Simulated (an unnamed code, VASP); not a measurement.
# One calculation of CdO, two programs

```
CELL_PARAMETERS angstrom
0.00000 2.54312 2.54312
2.54312 0.00000 2.54312
2.54312 2.54312 0.00000
ATOMIC_POSITIONS crystal
Cd 0.00000 0.00000 0.00000
O 0.50000 0.50000 0.50000
```

Alike in both runs: task single point; functional PBEsol; k mesh 14 × 14 × 14; occupations gaussian, width 0.1 eV; no spin polarisation.

|  | VASP | unnamed code |
| --- | --- | --- |
| version | VASP 6.6.1 | unnamed code |
| potentials or method | VASP PAW PBE potentials, release 64 (Cd, O) | scalar-relativistic, plane waves, PAW |
| plane-wave cutoff (eV) | 600 | 420 |
| valence electrons in the cell | 18 | 26 |

```tsv
	VASP	unnamed code	unnamed code less VASP
gap on the k mesh at the Fermi level (eV)	none	none	-
pressure (GPa)	-19.3	-19.7	-0.33
```

VASP's potentials were made for PBE, not for PBEsol. A gap of «none» marks a metal or a gap that the smearing closes. VASP's potentials hold 18 valence electrons a cell and the unnamed code's 26, so a difference there can come from the potentials and not from the codes.

Run times:

|  | VASP | unnamed code |
| --- | --- | --- |
| wall time | not given | 5.4 s |
| run on | 1 core | 1 thread |
| processor | AMD EPYC 7R43 (Zen 3) | not recorded |
| launch command | `mpirun -np 1 vasp_std > vasp.out` | `dft run input.yaml --threads 1 --pin off --max-ram 1331MiB --backend cpu --events-out ev --progress --plain --runs-dir out` |

Each time is that of a single run on a host shared with other jobs, which can slow it. A time includes anything else that the run computed. The unnamed code was a development build.
